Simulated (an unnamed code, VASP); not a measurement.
One calculation of SbPd3, two programs

INCAR

```
PREC = Accurate
ENCUT = 520
EDIFF = 1E-7
ISMEAR = -1
SIGMA = 0.1
LREAL = F
LASPH = T
NELM = 80
ALGO = Normal
ISIF = 2
LWAVE = F
LCHARG = F
NBANDS = 26
```

The input KPOINTS:

```
Automatic mesh
0
Gamma
  4 4 4
```

The input POSCAR:

```
SbPd3
1.0
   -0.0252000000      3.0739100000      3.3442500000
    3.1556400000     -0.0028600000      3.3219100000
    3.1509600000      3.0468900000      0.0018200000
Sb Pd
1 3
Direct
    0.4995600000      0.4978600000      0.5025400000
    0.7471602565      0.7507256402      0.7446966724
    0.2459100000      0.2551300000      0.2491000000
    0.9976200000      0.0051100000      0.9980000000
```

Input for the unnamed code:

```yaml
crystal:
  lattice:
    - [-0.0252, 3.07391, 3.34425]
    - [3.15564, -0.00286, 3.32191]
    - [3.15096, 3.04689, 0.00182]
  atoms:
    - { symbol: Sb, position: [0.49956, 0.49786, 0.50254] }
    - { symbol: Pd, position: [0.7471602564804146, 0.7507256401653166, 0.7446966724211118] }
    - { symbol: Pd, position: [0.24591, 0.25513, 0.2491] }
    - { symbol: Pd, position: [0.99762, 0.00511, 0.998] }
basis:
  ecutwfc: 540.0
  xc_grid: 2
kpoints:
  mp_grid:
    grid: [4, 4, 4]
hamiltonian:
  xc: lda
scf:
  convergence:
    dr2_threshold: 1.0e-09
  occupations:
    method: fermi_dirac
    width: 0.1
output:
  forces: true
  stress: true
```

Alike in both runs: task single point; functional LDA; k mesh 4 × 4 × 4; occupations fermi-dirac, width 0.1 eV; no spin polarisation.

|  | VASP | unnamed code |
| --- | --- | --- |
| version | VASP 6.6.1 | unnamed code |
| potentials or method | VASP PAW LDA potentials, release 64 (Sb, Pd), cutoff 520 eV | plane waves, PAW |
| valence electrons in the cell | 35 | 69 |

|  | VASP | unnamed code | unnamed code less VASP |
| --- | --- | --- | --- |
| pressure (GPa) | -5.5 | -5.8 | -0.29 |
| traceless stress, the component that is largest in VASP (GPa) | 0.63 | 0.62 | -0.007 |
| rms of the force components (eV/Å) | 0.069 | 0.069 | -0.0005 |

LDA's correlation is that of Perdew and Zunger in VASP and of Perdew and Wang (1992) in the unnamed code. Atom by atom the forces differ by 0.001 eV/Å (rms over components). VASP's potentials hold 35 valence electrons a cell and the unnamed code's 69, so a difference there can come from the potentials and not from the codes. The unnamed code's warnings: stress scf threshold loose.

The k mesh is coarse, so the values compare programs but aren't converged. Neither program's run includes spin-orbit coupling.
